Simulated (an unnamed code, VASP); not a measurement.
## MgO in VASP and in the unnamed code

The input POSCAR:

```
MgO
1.0
    0.0000000000      2.1351500000      2.1351500000
    2.1351500000      0.0000000000      2.1351500000
    2.1351500000      2.1351500000      0.0000000000
Mg O
1 1
Direct
    0.0000000000      0.0000000000      0.0000000000
    0.5000000000      0.5000000000      0.5082793572
```

Contents of INCAR.step1:

```
SYSTEM = MgO
PREC = Accurate ; ENCUT = 920
ISMEAR = 0 ; SIGMA = 0.05
LREAL = .FALSE. ; LASPH = .TRUE.
NELM = 120 ; NBANDS = 15
GGA = PE ; ALGO = Normal
EDIFF = 1E-5 ; LWAVE = .TRUE.
LCHARG = .FALSE. ; GGA_COMPAT = .FALSE.
```

INCAR.step2

```
SYSTEM = MgO
PREC = Accurate ; ENCUT = 920
EDIFF = 1E-6 ; ISMEAR = 0
SIGMA = 0.05 ; LREAL = .FALSE.
LASPH = .TRUE. ; NELM = 120
ALGO = Normal ; ISIF = 2
LWAVE = .FALSE. ; LCHARG = .FALSE.
METAGGA = R2SCAN ; LMIXTAU = .TRUE.
NBANDS = 15 ; ISTART = 1
GGA_COMPAT = .FALSE.
```

The input KPOINTS:

```
regular mesh
0
G
  10 10 10
  0 0 0
```

Input for the unnamed code:

```yaml
crystal:
  lattice:
    - [0.0, 2.13515, 2.13515]
    - [2.13515, 0.0, 2.13515]
    - [2.13515, 2.13515, 0.0]
  atoms:
    - { symbol: Mg, position: [0.0, 0.0, 0.0] }
    - { symbol: O, position: [0.5, 0.5, 0.5082793572] }
basis:
  ecutwfc: 500
kpoints:
  mp_grid: { grid: [10, 10, 10] }
hamiltonian:
  xc: r2scan
scf:
  occupations: { method: gaussian, width: 0.05 }
output:
  forces: true
  stress: true
  eigenvalues: true
```

Change from the starting cell: all O atoms moved +0.025 Å, as atom 2 along Cartesian [1 1 0].

Alike in both runs: task single point; functional r2SCAN; k mesh 10 × 10 × 10; occupations gaussian, width 0.05 eV; no spin polarisation.

```csv
,VASP,unnamed code
version,VASP 6.6.1,unnamed code
potentials or method,"VASP PAW PBE potentials, release 64 (Mg_sv, O)","scalar-relativistic, plane waves, PAW"
plane-wave cutoff (eV),920,500
valence electrons in the cell,16,16
```

The unnamed code gave:

```
gap on the k mesh at the Fermi level (eV)                     : 5.22
least direct gap on the mesh (eV)                             : 5.22
pressure (GPa)                                                : -7.0
traceless stress, the component that is largest in VASP (GPa) : -0.06
rms of the force components (eV/Å)                            : 0.065
```

Task: What did VASP give for the same quantities?

Result: gap on the k mesh at the Fermi level (eV): 5.24; least direct gap on the mesh (eV): 5.24; pressure (GPa): -6.4; traceless stress, the component that is largest in VASP (GPa): -0.06; rms of the force components (eV/Å): 0.067.

VASP's potentials were made for PBE, not for r2SCAN. Atom by atom the forces differ by 0.003 eV/Å (rms over components).

Cost of the runs:

|  | VASP | unnamed code |
| --- | --- | --- |
| wall time | not given | 14 s |
| run on | 1 core | 1 thread |
| processor | AMD EPYC 7R13 (Zen 3) | Intel Xeon at 2.5 GHz (Skylake/Cascade Lake) |
| launch command | `mpirun -np 1 vasp_std > vasp.out` | `dft run input.yaml --threads 1 --pin off --max-ram 2560MiB --backend cpu --events-out ev --progress --plain --runs-dir out` |

Each time is that of a single run on a shared host, so it is rough. A run may also have computed things that aren't shown. The unnamed code was a development build. These times show the scale of the cost.
